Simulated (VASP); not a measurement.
# Cu (Cmme) in VASP: further runs, part 2 of 2

VASP 6.6.1. Earlier steps stand in the parts before.

## 3. Single point, PBEsol (the distance across one plane changed)

Contents of INCAR:

```
ALGO = Fast ; EDIFF = 1E-6
ENCUT = 520 ; GGA = PS
ISIF = 2 ; ISMEAR = 0
LASPH = True ; LCHARG = True
LELF = True ; LREAL = False
LVHAR = True ; LWAVE = False
NBANDS = 42 ; NELM = 60
PREC = Accurate ; SIGMA = 0.15
```

Contents of KPOINTS:

```
k-points
0
Gamma
  20 20 4
```

Contents of POSCAR:

```
Cu
1.0
   -1.4427933200     -1.4427933200     -1.3760814500
   -1.4427933200     -1.4427933200      1.3760814500
   -9.7174200918      9.7174200918      0.0000000000
Cu
6
Direct
    0.5000000000      0.5000000000      0.0742226202
    0.0000000000      0.0000000000      0.8165972970
    0.5000000000      0.5000000000      0.3711724909
    0.0000000000      0.0000000000      0.2226975555
    0.5000000000      0.5000000000      0.6681223616
    0.0000000000      0.0000000000      0.5196474263
```

Potentials or basis: VASP PAW PBE potentials, release 64 (Cu).

Launch:

```sh
cat potpaw_PBE.64/Cu/POTCAR > POTCAR
mpirun -np 1 vasp_std > vasp.out
```

OUTCAR:

```text
EDIFF = 1E-6
   ENCUT = 520
   GGA = PS
   ISIF = 2
   ISMEAR = 0
   LASPH = True
   LREAL = False
   NELM = 60
   PREC = Accurate

 ion  position               nearest neighbor table
   1  0.500  0.500  0.074-   4 2.46   4 2.46
   2  0.000  0.000  0.817-   5 2.46   5 2.46
   3  0.500  0.500  0.371-   6 2.46   6 2.46   4 2.46   4 2.46
   4  0.000  0.000  0.223-   1 2.46   1 2.46   3 2.46   3 2.46
   5  0.500  0.500  0.668-   6 2.46   6 2.46   2 2.46   2 2.46
   6  0.000  0.000  0.520-   5 2.46   5 2.46   3 2.46   3 2.46

  LATTYP: Found a base centered orthorhombic cell.
 ALAT       =     2.7521629000
 B/A-ratio  =     1.4827740617
 C/A-ratio  =     4.9933480628

  Lattice vectors:

 A1 = (   1.4427933200,   1.4427933200,  -1.3760814500)
 A2 = (  -1.4427933200,  -1.4427933200,  -1.3760814500)
 A3 = (  -9.7174200918,   9.7174200918,   0.0000000000)

Analysis of symmetry for initial positions (statically):
=====================================================================
 Subroutine PRICEL returns:
[... 184 lines left out ...]
 val. band max:        6.4287856966   @ k =   0.4500   0.2500   0.0000
 cond. band min:       6.4305072996   @ k =   0.4500   0.2000   0.5000
 fundamental gap:      0.0017216030
 Fermi energy:         6.4300013156

 k-point     1 :       0.0000    0.0000    0.0000
  band No.  band energies     occupation
      1      -2.9606      2.00000
      2      -2.2475      2.00000
      3      -1.3168      2.00000
      4       0.0936      2.00000
      5       0.7889      2.00000
      6       1.2194      2.00000
[... 1069 lines left out ...]
     41      14.6484      0.00000
     42      15.3619      0.00000

 [... further k-points ...]

------------------------ aborting loop because EDIFF is reached ----------------------------------------

  FORCE on cell =-STRESS in cart. coord.  units (eV):
  Direction    XX          YY          ZZ          XY          YZ          ZX
  --------------------------------------------------------------------------------------
  -------------------------------------------------------------------------------------
  Total       -1.3451043     -1.3451043     -2.0039909      0.5968259      0.0000000      0.0000000
  in kB      -27.9259078    -27.9259078    -41.6051511     12.3907899      0.0000000      0.0000000
  external PRESSURE =     -32.4856555 kB  Pullay stress =       0.0000000 kB

 VOLUME and BASIS-vectors are now :
 -----------------------------------------------------------------------------
  energy-cutoff  :      520.00
  volume of cell :       77.17
      direct lattice vectors                 reciprocal lattice vectors
    -1.442793320 -1.442793320 -1.376081450    -0.173274991 -0.173274991 -0.363350585
    -1.442793320 -1.442793320  1.376081450    -0.173274991 -0.173274991  0.363350585
    -9.717420092  9.717420092  0.000000000    -0.051453986  0.051453986  0.000000000

 POSITION                                       TOTAL-FORCE (eV/Angst)
 -----------------------------------------------------------------------------------
     -2.16405     -0.72154      0.00000         0.153369     -0.153369      0.000000
     -7.93522      7.93522      0.00000        -0.153369      0.153369      0.000000
     -5.04963      2.16405      0.00000         0.014986     -0.014986      0.000000
     -2.16405      2.16405      0.00000         0.068651     -0.068651      0.000000
     -7.93522      5.04963      0.00000        -0.068651      0.068651      0.000000
     -5.04963      5.04963      0.00000        -0.014986      0.014986      0.000000
 -----------------------------------------------------------------------------------
    total drift:                               -0.000299      0.000297      0.000000

  FREE ENERGIE OF THE ION-ELECTRON SYSTEM (eV)
  ---------------------------------------------------
  free  energy   TOTEN  =       -24.7241171584 eV

  energy  without entropy=      -24.6998085852  energy(sigma->0) =      -24.71196287
```

OSZICAR:

```text
N       E                     dE             d eps       ncg     rms          rms(c)
DAV:   1     0.574669877879E+03    0.57467E+03   -0.28695E+04 28116   0.277E+03
DAV:   2     0.405896986959E+02   -0.53408E+03   -0.51614E+03 27972   0.460E+02
DAV:   3    -0.286024981572E+02   -0.69192E+02   -0.63379E+02 28522   0.217E+02
DAV:   4    -0.308614919339E+02   -0.22590E+01   -0.22437E+01 32580   0.553E+01
DAV:   5    -0.308947765174E+02   -0.33285E-01   -0.33271E-01 34040   0.666E+00    0.200E+01
RMM:   6    -0.270436397641E+02    0.38511E+01   -0.59149E+01 30036   0.998E+01    0.111E+01
RMM:   7    -0.247305405602E+02    0.23131E+01   -0.12337E+01 29634   0.490E+01    0.189E+00
RMM:   8    -0.247467015326E+02   -0.16161E-01   -0.58618E-01 31583   0.501E+00    0.119E+00
RMM:   9    -0.247270880282E+02    0.19614E-01   -0.15441E-01 31851   0.413E+00    0.350E-01
RMM:  10    -0.247244389718E+02    0.26491E-02   -0.43501E-02 32955   0.202E+00    0.234E-01
RMM:  11    -0.247244944004E+02   -0.55429E-04   -0.13563E-02 34323   0.825E-01    0.168E-01
RMM:  12    -0.247241618245E+02    0.33258E-03   -0.29080E-03 34433   0.431E-01    0.729E-02
RMM:  13    -0.247241184366E+02    0.43388E-04   -0.86319E-04 34033   0.221E-01    0.313E-02
RMM:  14    -0.247241190445E+02   -0.60782E-06   -0.21976E-04 31897   0.159E-01    0.160E-02
RMM:  15    -0.247241140341E+02    0.50104E-05   -0.87506E-05 32455   0.883E-02    0.401E-03
RMM:  16    -0.247241168353E+02   -0.28013E-05   -0.31417E-05 36001   0.381E-02    0.245E-03
RMM:  17    -0.247241171584E+02   -0.32306E-06   -0.22258E-06 19773   0.172E-02
   1 F= -.24724117E+02 E0= -.24711963E+02  d E =-.243086E-01
```

stdout:

```text
POSCAR found type information on POSCAR Cu
 POSCAR found :  1 types and       6 ions
 scaLAPACK will be used
 -----------------------------------------------------------------------------
|                                                                             |
|                                                                             |
|     You enforced a specific xc type in the INCAR file but a different       |
|     I HOPE YOU KNOW WHAT YOU ARE DOING!                                     |
|                                                                             |
 -----------------------------------------------------------------------------

 LDA part: xc-table for (Slater+PW92), standard interpolation
 POSCAR, INCAR and KPOINTS ok, starting setup
 FFT: planning ... GRIDC
 FFT: planning ... GRID_SOFT
 FFT: planning ... GRID
 WAVECAR not read
 entering main loop
WARNING in EDDRMM: call to ZHEGV failed, returncode =   8  4     42
WARNING in EDDRMM: call to ZHEGV failed, returncode =   8  4     41
```

It took 23 min on 1 thread of Intel Xeon 8259CL, shared host; peak memory 0.75 GiB.

Results:

| Property | Result |
| --- | --- |
| Free energy | -24.7241 eV |
| Pressure | -3.2 GPa |
| Largest force | 0.217 eV/Å |
| Band gap on the k mesh | zero (bands 33 and 34 overlap by 5.66 eV) |

Forces in eV/Å, atoms in the order of the input:
```
Cu   0.153 -0.153  0.000
Cu  -0.153  0.153  0.000
Cu   0.015 -0.015  0.000
Cu   0.069 -0.069  0.000
Cu  -0.069  0.069  0.000
Cu  -0.015  0.015  0.000
```

Stress tensor (GPa, compression positive):
```
-2.79  1.24  0.00
 1.24 -2.79  0.00
 0.00  0.00 -4.16
```

Levels at points of the mesh, in eV from the Fermi level:
```
           k point  band 29  band 30  band 31  band 32  band 33  band 34  band 35  band 36  band 37  band 38
(0.00, 0.00, 0.00)    -2.05    -2.04    -1.89    -1.74    -1.74    -1.56    -1.41    -1.05     0.91     6.27
(0.50, 0.00, 0.00)    -1.45    -1.45    -0.13    -0.13     0.25     0.25     0.56     0.56     4.57     4.57
(0.50, 0.50, 0.00)    -1.20    -1.20    -0.44     0.86     2.00     3.92     4.23     4.49     4.86     5.15
(0.00, 0.00, 0.50)    -2.05    -2.04    -1.90    -1.79    -1.74    -1.74    -1.55    -1.41     1.44     5.16
(0.50, 0.00, 0.50)    -1.40    -1.40    -0.21    -0.21     0.32     0.32     0.54     0.54     4.44     4.44
(0.50, 0.50, 0.50)    -1.20    -1.20    -0.33     0.64     2.31     3.52     4.23     4.46     4.97     5.45
```

Caveat: the cell differs from its parent crystal (the distance across one plane changed); the cell stands under tension; the PAW data sets were made with another functional, which shifts forces and pressure a little.
